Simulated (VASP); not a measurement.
Set up this calculation in VASP 6.6.1, as the native input.

```
Task                   : single point
Functional             : PBE
Potentials or basis    : VASP PAW PBE potentials, release 64 (Tm_3, Sb, Cl), 4f in core
Cutoff                 : 500 eV
k mesh                 : 6 × 6 × 2
Occupations            : gaussian, width 0.1 eV
Spin                   : no spin polarisation
Dipole correction      : no
Further INCAR settings : ALGO = Normal; EDIFF = 1e-06; NBANDS = 24
```

The structure of TmSb2Cl2 lies in POSCAR:

```
TmSb2Cl2
1.0
    4.2465728604      0.0000000030      0.0000000000
   -2.1232864328      3.6776399746      0.0000000000
    0.0000000000      0.0000000000     10.2039721973
Tm Sb Cl
1 2 2
Direct
    0.0000000000      0.0000000000      0.5000000000
    0.6666666667      0.3333333333      0.6698305926
    0.3333333333      0.6666666667      0.3301694074
    0.6666666667      0.3333333333      0.1498310479
    0.3333333333      0.6666666667      0.8501689521
```

The cell was generated, and may not be a known phase.

One way to write it, as run:

INCAR

```
PREC = Accurate ; ENCUT = 500
EDIFF = 1E-6 ; ISMEAR = 0
SIGMA = 0.1 ; LREAL = False
LASPH = True ; NELM = 200
ALGO = Normal ; ISIF = 2
LWAVE = False ; LCHARG = False
GGA = PE ; NBANDS = 24
GGA_COMPAT = False ; LMAXMIX = 6
```

KPOINTS

```
Automatic mesh
0
Gamma
  6 6 2
```

Potentials or basis: VASP PAW PBE potentials, release 64 (Tm_3, Sb, Cl), 4f in core.

Run with:

```bash
$ cat potpaw_PBE.64/Tm_3/POTCAR potpaw_PBE.64/Sb/POTCAR potpaw_PBE.64/Cl/POTCAR > POTCAR
$ mpirun -np 1 vasp_std > vasp.out
```

It gave:

The pressure is 0.4 GPa, the largest force is 0.046 eV/Å and the band gap on the k mesh is zero (an odd number of electrons rules out a gap without spin polarisation).

Caveat: spin-orbit coupling is left out, which moves the levels of the heavy elements; this functional lacks dispersion, which binds layers or chains, so the pressure and a relaxed spacing across them are unreliable; the 4f electrons are frozen in the core, so they carry no moment and show no levels; an odd number of electrons without spin polarisation forces a metal; a magnetic or distorted state may lie lower; the run has no spin polarisation.

It took 29 s on 1 thread of Intel(R) Xeon(R) 6975P-C (Granite Rapids) (shared host), peak memory 0.29 GiB.
